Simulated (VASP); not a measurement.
# Li (I4/mmm) in VASP: single point with PBEsol

Aim: the single point of Li with PBEsol.

Everything below comes from runs of VASP 6.6.1. Logs are shortened: lines on timing, memory, paths and dates and some standing lists are left out, and cuts for length are marked.

### Step 1. The cell of the first run

It takes space group I4/mmm (No. 139, tetragonal). Conventional cell: a = 3.640 Å, b = 3.640 Å, c = 3.780 Å, α = 90.00°, β = 90.00°, γ = 90.00°. Li (site symmetry 4/mmm) has 14 Li at 3.19 to 3.78 Å within 4.2 Å.

### Step 2. Single point, PBEsol (strain +0.040 along x and y, +0.080 along z)

Contents of INCAR:

```
SYSTEM = Li
PREC = Accurate ; ENCUT = 750
EDIFF = 1E-6 ; ISMEAR = 0
SIGMA = 0.15 ; LREAL = .FALSE.
LASPH = .TRUE. ; NELM = 120
ALGO = Normal ; ISIF = 2
LWAVE = .FALSE. ; LCHARG = .FALSE.
GGA = PS ; NBANDS = 8
GGA_COMPAT = .FALSE.
```

Contents of KPOINTS:

```
regular mesh
0
G
  20 20 20
  0 0 0
```

Contents of POSCAR:

```
Li
1.0
   -1.8200000000      1.8200000000      1.8900000000
    1.8200000000     -1.8200000000      1.8900000000
    1.8200000000      1.8200000000     -1.8900000000
Li
1
Direct
    0.0000000000      0.0000000000      0.0000000000
```

Potentials or basis: VASP PAW PBE potentials, release 64 (Li_sv).

Command:

```
> cat potpaw_PBE.64/Li_sv/POTCAR > POTCAR
> mpirun -np 1 vasp_std > vasp.out
```

OUTCAR:

```text
SYSTEM = Li
   PREC = Accurate
   ENCUT = 750
   EDIFF = 1E-6
   ISMEAR = 0
   LREAL = .FALSE.
   LASPH = .TRUE.
   NELM = 120
   ISIF = 2
   GGA = PS

 ion  position               nearest neighbor table
   1  0.000  0.000  0.000-

  LATTYP: Found a body centered tetragonal cell.
 ALAT       =     3.6400000000
 C/A-ratio  =     1.0384615385

  Lattice vectors:

 A1 = (  -1.8200000000,   1.8200000000,   1.8900000000)
 A2 = (   1.8200000000,  -1.8200000000,   1.8900000000)
 A3 = (   1.8200000000,   1.8200000000,  -1.8900000000)

Analysis of symmetry for initial positions (statically):
=====================================================================
 Subroutine PRICEL returns:
 Original cell was already a primitive cell.

 Routine SETGRP: Setting up the symmetry group for a
 body centered tetragonal supercell.

 Subroutine GETGRP returns: Found 16 space group operations
 (whereof 16 operations were pure point group operations)
 out of a pool of 16 trial point group operations.

The static configuration has the point symmetry D_4h.

Analysis of symmetry for dynamics (positions and initial velocities):
=====================================================================
 Subroutine PRICEL returns:
 Original cell was already a primitive cell.

 Routine SETGRP: Setting up the symmetry group for a
 body centered tetragonal supercell.

 Subroutine GETGRP returns: Found 16 space group operations
 (whereof 16 operations were pure point group operations)
 out of a pool of 16 trial point group operations.

The dynamic configuration has the point symmetry D_4h.

 Subroutine INISYM returns: Found 16 space group operations
 (whereof 16 operations are pure point group operations),
 and found     1 'primitive' translations

----------------------------------------------------------------------------------------

                                     Primitive cell

  volume of cell :      25.0417

  direct lattice vectors                    reciprocal lattice vectors
    -1.820000000  1.820000000  1.890000000     0.000000000  0.274725275  0.264550265
     1.820000000 -1.820000000  1.890000000     0.274725275  0.000000000  0.264550265
     1.820000000  1.820000000 -1.890000000     0.274725275  0.274725275  0.000000000

  length of vectors
     3.193258524  3.193258524  3.193258524     0.381393260  0.381393260  0.388520209

  position of ions in fractional coordinates (direct lattice)
     0.000000000  0.000000000  0.000000000

  ion indices of the primitive-cell ions
   primitive index   ion index
                 1           1

----------------------------------------------------------------------------------------

 KPOINTS: regular mesh

Automatic generation of k-mesh.
 Grid dimensions read from file:
 generate k-points for:   20   20   20

 Generating k-lattice:

  Cartesian coordinates                     Fractional coordinates (reciprocal lattice)
     0.000000000  0.013736264  0.013227513     0.050000000 -0.000000000  0.000000000
     0.013736264  0.000000000  0.013227513    -0.000000000  0.050000000  0.000000000
     0.013736264  0.013736264  0.000000000     0.000000000  0.000000000  0.050000000

  Length of vectors
     0.019069663  0.019069663  0.019426010

  Shift w.r.t. Gamma in fractional coordinates (k-lattice)
     0.000000000  0.000000000  0.000000000

 Subroutine IBZKPT returns following result:
 ===========================================

 Found    641 irreducible k-points:

 Following reciprocal coordinates:
            Coordinates               Weight
  0.000000  0.000000  0.000000      1.000000
  0.050000 -0.000000  0.000000      8.000000
  0.100000 -0.000000  0.000000      8.000000
  0.150000 -0.000000  0.000000      8.000000
  0.200000 -0.000000  0.000000      8.000000
  0.250000 -0.000000  0.000000      8.000000
[... 16 lines left out ...]
 -0.400000  0.050000 -0.000000     16.000000
 -0.350000  0.050000 -0.000000     16.000000
 [... further k-points ...]
   k-points           NKPTS =    641   k-points in BZ     NKDIM =    641   number of bands    NBANDS=      8
   number of dos      NEDOS =    301   number of ions     NIONS =      1
   total plane-waves  NPLWV =  27000
   dimension x,y,z NGX =    30 NGY =   30 NGZ =   30
   dimension x,y,z NGXF=    60 NGYF=   60 NGZF=   60
   ions per type =               1
   NGX,Y,Z   is equivalent  to a cutoff of  15.62, 15.62, 15.62 a.u.
   NGXF,Y,Z  is equivalent  to a cutoff of  31.24, 31.24, 31.24 a.u.
 SYSTEM =  Li
   PREC   = accura    normal or accurate (medium, high low for compatibility)
   ISTART =      0    job   : 0-new  1-cont  2-samecut
   ICHARG =      2    charge: 1-file 2-atom 10-const
   ISPIN  =      1    spin polarized calculation?
   LNONCOLLINEAR =      F non collinear calculations
   LSORBIT =      F    spin-orbit coupling
   LASPH  =      T    aspherical Exc in radial PAW
   ENCUT  =  750.0 eV  55.12 Ry    7.42 a.u.   7.13  7.13  7.13*2*pi/ulx,y,z
   NELM   =    120;   NELMIN=  2; NELMDL= -5     # of ELM steps
   EDIFF  = 0.1E-05   stopping-criterion for ELM
   LREAL  =      F    real-space projection
   EDIFFG = 0.1E-04   stopping-criterion for IOM
   NSW    =      0    number of steps for IOM
   IBRION =     -1    ionic relax: 0-MD 1-quasi-New 2-CG
   NFREE  =      0    steps in history (QN), initial steepest desc. (CG)
   ISIF   =      2    stress and relaxation
   ISYM   =      2    0-nonsym 1-usesym 2-fastsym
   POTIM  = 0.5000    time-step for ionic-motion
   TEBEG  =    0.0;   TEEND  =   0.0 temperature during run
   PSTRESS=    0.0 pullay stress
   NELECT =       3.0000    total number of electrons
   NUPDOWN=      -1.0000    fix difference up-down
   EMIN   =  10.00;   EMAX   =-10.00  energy-range for DOS
   EFERMI =   0.00;   METHOD = LEGACY
   ISMEAR =     0;   SIGMA  =   0.15  broadening in eV -4-tet -1-fermi 0-gaus
   EFERMI_NEDOS =   21; number of points for ismear=-14 and -15
   IALGO  =     38    algorithm
   IMIX   =      4    mixing-type and parameters
     AMIX     =   0.40;   BMIX     =  1.00
     AMIX_MAG =   1.60;   BMIX_MAG =  1.00
  volume/ion in A,a.u.               =      25.04       168.99
  Fermi-wavevector in a.u.,A,eV,Ry     =   0.807038  1.525080  8.861605  0.651310
  Thomas-Fermi vector in A             =   1.915582
   LORBIT       =      0    0 simple, 1 ext, 2 COOP (PROOUT), +10 PAW based schemes
   GGA     = PS    functional components
   LHFCALC =     F    Hartree Fock is set to
   AEXX    =    0.0000 exact exchange contribution
   IVDW    =     0    specifies the selected vdW correction
   LEPSILON=     F    determine dielectric tensor
   LRPA    =     F    only Hartree local field effects (RPA)
 non-spin polarized calculation
 Gauss-broadening in eV      SIGMA  =   0.15
  energy-cutoff  :      750.00
  volume of cell :       25.04
 maximum number of plane-waves:      1192
 NGX is ok and might be reduce to    30

 number of electron       3.0000003 magnetization

 Free energy of the ion-electron system (eV)
  ---------------------------------------------------
  ext. energy  EPLUGINS =         0.00000000
  ---------------------------------------------------
  free energy    TOTEN  =        -1.93414205 eV

  energy without entropy =       -1.92865606  energy(sigma->0) =       -1.93139905

 E-fermi :   0.0971     XC(G=0):  -6.5226

 val. band max:        0.0952139348   @ k =   0.5000   0.2000   0.0000
 cond. band min:       0.1133169140   @ k =  -0.3000   0.3500   0.2500
 fundamental gap:      0.0181029792
 Fermi energy:         0.0971412451

 k-point     1 :       0.0000    0.0000    0.0000
  band No.  band energies     occupation
      1     -46.1895      2.00000
      2      -3.1880      2.00000
      3      12.5831      0.00000
      4      12.7239      0.00000
      5      12.7239      0.00000
      6      16.7351      0.00000
      7      16.7351      0.00000
      8      17.5153      0.00000

 k-point     2 :       0.0500   -0.0000    0.0000
  band No.  band energies     occupation
      1     -46.1893      2.00000
      2      -3.1447      2.00000
      3      12.3342      0.00000
      4      12.5242      0.00000
      5      12.6095      0.00000
      6      16.1784      0.00000
      7      16.4773      0.00000
      8      17.2188      0.00000

 k-point     3 :       0.1000   -0.0000    0.0000
  band No.  band energies     occupation
      1     -46.1887      2.00000
      2      -3.0154      2.00000
      3      11.4644      0.00000
      4      12.0488      0.00000
      5      12.4325      0.00000
      6      15.4093      0.00000
      7      15.6970      0.00000
      8      16.9865      0.00000

 k-point     4 :       0.1500   -0.0000    0.0000
  band No.  band energies     occupation
      1     -46.1878      2.00000
      2      -2.8000      2.00000
      3      10.2156      0.00000
      4      11.4810      0.00000
      5      12.1736      0.00000
      6      14.9116      0.00000
      7      14.9776      0.00000
      8      16.7752      0.00000

 k-point     5 :       0.2000   -0.0000    0.0000
  band No.  band energies     occupation
      1     -46.1866      2.00000
      2      -2.4987      2.00000
      3       8.8388      0.00000
      4      10.9228      0.00000
      5      11.8566      0.00000
      6      14.2126      0.00000
      7      14.7594      0.00000
      8      16.8082      0.00000
[... 177 lines left out ...]
 k-point    22 :      -0.4500    0.0500   -0.0000
  band No.  band energies     occupation
      1     -46.1814      2.00000
      2      -0.1699      1.98819
      3       3.4146      0.00000
      4       9.1512      0.00000
      5      10.2356      0.00000
      6      12.9470      0.00000
      7      14.8531      0.00000
      8      18.5867      0.00000

 k-point    23 :      -0.4000    0.0500   -0.0000
  band No.  band energies     occupation
      1     -46.1822      2.00000
      2      -0.7657      2.00000
      3       4.3944      0.00000
      4       9.3583      0.00000
      5      10.4034      0.00000
      6      13.1352      0.00000
      7      14.7574      0.00000
      8      18.0590      0.00000

 k-point    24 :      -0.3500    0.0500   -0.0000
  band No.  band energies     occupation
      1     -46.1832      2.00000
      2      -1.3384      2.00000
      3       5.5396      0.00000
      4       9.6578      0.00000
      5      10.6525      0.00000
      6      13.4155      0.00000
      7      14.6747      0.00000
      8      17.5575      0.00000

 [... further k-points ...]

------------------------ aborting loop because EDIFF is reached ----------------------------------------

  FORCE on cell =-STRESS in cart. coord.  units (eV):
  Direction    XX          YY          ZZ          XY          YZ          ZX
  --------------------------------------------------------------------------------------
  -------------------------------------------------------------------------------------
  Total       -0.3319279     -0.3319279     -0.3315630      0.0000000      0.0000000      0.0000000
  in kB      -21.2368341    -21.2368341    -21.2134847      0.0000000      0.0000000      0.0000000
  external PRESSURE =     -21.2290509 kB  Pullay stress =       0.0000000 kB

 VOLUME and BASIS-vectors are now :
 -----------------------------------------------------------------------------
  energy-cutoff  :      750.00
  volume of cell :       25.04
      direct lattice vectors                 reciprocal lattice vectors
    -1.820000000  1.820000000  1.890000000     0.000000000  0.274725275  0.264550265
     1.820000000 -1.820000000  1.890000000     0.274725275  0.000000000  0.264550265
     1.820000000  1.820000000 -1.890000000     0.274725275  0.274725275  0.000000000

 POSITION                                       TOTAL-FORCE (eV/Angst)
 -----------------------------------------------------------------------------------
      0.00000      0.00000      0.00000         0.000000      0.000000      0.000000
 -----------------------------------------------------------------------------------
    total drift:                               -0.000000     -0.000000      0.000000

  FREE ENERGIE OF THE ION-ELECTRON SYSTEM (eV)
  ---------------------------------------------------
  free  energy   TOTEN  =        -1.9341420490 eV

  energy  without entropy=       -1.9286560566  energy(sigma->0) =       -1.93139905
```

It took 2.7 min on 1 thread of Intel Xeon (Emerald Rapids), shared host; peak memory 0.29 GiB.

What came out:

```yaml
Free_energy: -1.9341 eV
Pressure: -2.1 GPa
Band_gap_on_the_k_mesh: zero (an odd number of electrons rules out a gap without spin polarisation)
```

Caveat: the cell differs from its parent crystal (strain +0.040 along x and y, +0.080 along z); the PAW data sets were made with another functional, which shifts forces and pressure a little.
